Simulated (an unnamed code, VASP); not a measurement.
**Two plane-wave programs on Mg**

```xyz
1
Lattice="0.0000 2.3395 2.3395 2.3395 0.0000 2.3395 2.3395 2.3395 0.0000" Properties=species:S:1:pos:R:3 pbc="T T T"
Mg    0.0000    0.0000    0.0000
```

Alike in both runs: task single point; functional LDA; k mesh 16 × 16 × 16; occupations gaussian, width 0.1 eV; no spin polarisation.

```csv
,VASP,unnamed code
version,VASP 6.6.1,unnamed code
potentials or method,"VASP PAW LDA potentials, release 64 (Mg)","scalar-relativistic, plane waves, PAW"
plane-wave cutoff (eV),600,420
valence electrons in the cell,2,10
```

|  | VASP | unnamed code | unnamed code less VASP |
| --- | --- | --- | --- |
| gap on the k mesh at the Fermi level (eV) | none | none | - |
| pressure (GPa) | -4.8 | -4.5 | +0.28 |

LDA's correlation is that of Perdew and Zunger in VASP and of Perdew and Wang (1992) in the unnamed code. A gap of «none» marks a metal or a gap that the smearing closes. VASP's potentials hold 2 valence electrons a cell and the unnamed code's 10, so a difference there can come from the potentials and not from the codes.

Run times:

|  | VASP | unnamed code |
| --- | --- | --- |
| wall time | not given | 4.3 s |
| run on | 1 core | 1 thread |
| processor | Intel Xeon Platinum 8259CL (Skylake/Cascade Lake) | not recorded |
| launch command | `mpirun -np 1 vasp_std > vasp.out` | `dft run input.yaml --threads 1 --pin off --max-ram 1331MiB --backend cpu --events-out ev --progress --plain --runs-dir out` |

Each time is that of a single run on a host shared with other jobs, which can slow it. A time includes anything else that the run computed. The unnamed code was a development build.
